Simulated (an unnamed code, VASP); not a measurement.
TiAl3 in VASP and in the unnamed code

File POSCAR:

```
TiAl3
1.0
    2.8116683263     -0.0196588470     -0.0186566057
   -0.0324080002      4.6421640465     -0.0100864170
   -0.0321977504     -0.0105593121      4.9349421324
Ti Al
1 3
Direct
   -0.0267402667      0.4885473599      0.1760357973
    0.5033607929      0.5236931408      0.6745434641
    0.4735485346      0.0418715234      0.3082792194
    0.0048113747     -0.0030813399      0.8463180768
```

The input INCAR.step1:

```
SYSTEM = TiAl3
PREC = Accurate
ENCUT = 520
ISMEAR = 0
SIGMA = 0.1
LREAL = .FALSE.
LASPH = .TRUE.
NELM = 100
NBANDS = 18
GGA = PE
ALGO = Normal
EDIFF = 1E-4
LWAVE = .TRUE.
LCHARG = .FALSE.
```

The input INCAR.step2:

```
SYSTEM = TiAl3
PREC = Accurate
ENCUT = 520
EDIFF = 1E-7
ISMEAR = 0
SIGMA = 0.1
LREAL = .FALSE.
LASPH = .TRUE.
NELM = 100
ALGO = Normal
ISIF = 2
LWAVE = .FALSE.
LCHARG = .FALSE.
METAGGA = R2SCAN
LMIXTAU = .TRUE.
NBANDS = 18
ISTART = 1
```

The input KPOINTS:

```
Automatic mesh
0
G
  4 2 2
  0 0 0
```

Input for the unnamed code:

```yaml
crystal:
  lattice:
    - [2.8116683263, -0.019658847, -0.0186566057]
    - [-0.0324080002, 4.6421640465, -0.010086417]
    - [-0.0321977504, -0.0105593121, 4.9349421324]
  atoms:
    - { symbol: Ti, position: [-0.0267402667, 0.4885473599, 0.1760357973] }
    - { symbol: Al, position: [0.5033607929, 0.5236931408, 0.6745434641] }
    - { symbol: Al, position: [0.4735485346, 0.0418715234, 0.3082792194] }
    - { symbol: Al, position: [0.0048113747, -0.0030813399, 0.8463180768] }
basis:
  ecutwfc: 500
kpoints:
  mp_grid: { grid: [4, 2, 2] }
hamiltonian:
  xc: r2scan
scf:
  occupations: { method: gaussian, width: 0.1 }
output:
  forces: true
  stress: true
  eigenvalues: true
```

Change from the starting cell: kmesh displaced: [4, 2, 2] Gamma-centred.

Alike in both runs: task single point; functional r2SCAN; k mesh 4 × 2 × 2; occupations gaussian, width 0.1 eV; no spin polarisation.

|  | VASP | unnamed code |
| --- | --- | --- |
| version | VASP 6.6.1 | unnamed code |
| potentials or method | VASP PAW PBE potentials, release 64 (Ti_sv, Al) | scalar-relativistic, plane waves, PAW |
| plane-wave cutoff (eV) | 520 | 500 |
| valence electrons in the cell | 21 | 21 |

The unnamed code gave:

| Property | Result |
| --- | --- |
| gap on the k mesh at the Fermi level (eV) | none |
| pressure (GPa) | 1.8 |
| traceless stress, the component that is largest in VASP (GPa) | 5.26 |
| rms of the force components (eV/Å) | 0.820 |

Question: Estimate VASP's values.

Answer: gap on the k mesh at the Fermi level (eV): none; pressure (GPa): 1.7; traceless stress, the component that is largest in VASP (GPa): 5.26; rms of the force components (eV/Å): 0.825.

VASP's potentials were made for PBE, not for r2SCAN. Atom by atom the forces differ by 0.006 eV/Å (rms over components). A gap of «none» marks a metal or a gap that the smearing closes.

The k mesh is coarse, so the values compare programs but aren't converged.

Cost of the runs:

|  | VASP | unnamed code |
| --- | --- | --- |
| wall time | not given | 11 s |
| run on | 1 core | 1 thread |
| processor | AMD EPYC 7R13 | Intel Xeon at 2.5 GHz (Skylake/Cascade Lake) |
| launch command | `mpirun -np 1 vasp_std > vasp.out` | `dft run input.yaml --threads 1 --pin off --max-ram 2560MiB --backend cpu --events-out ev --progress --plain --runs-dir out` |

Each run was timed once on a shared host, so it is rough. A run may also have computed things that aren't shown. The unnamed code was a development build.
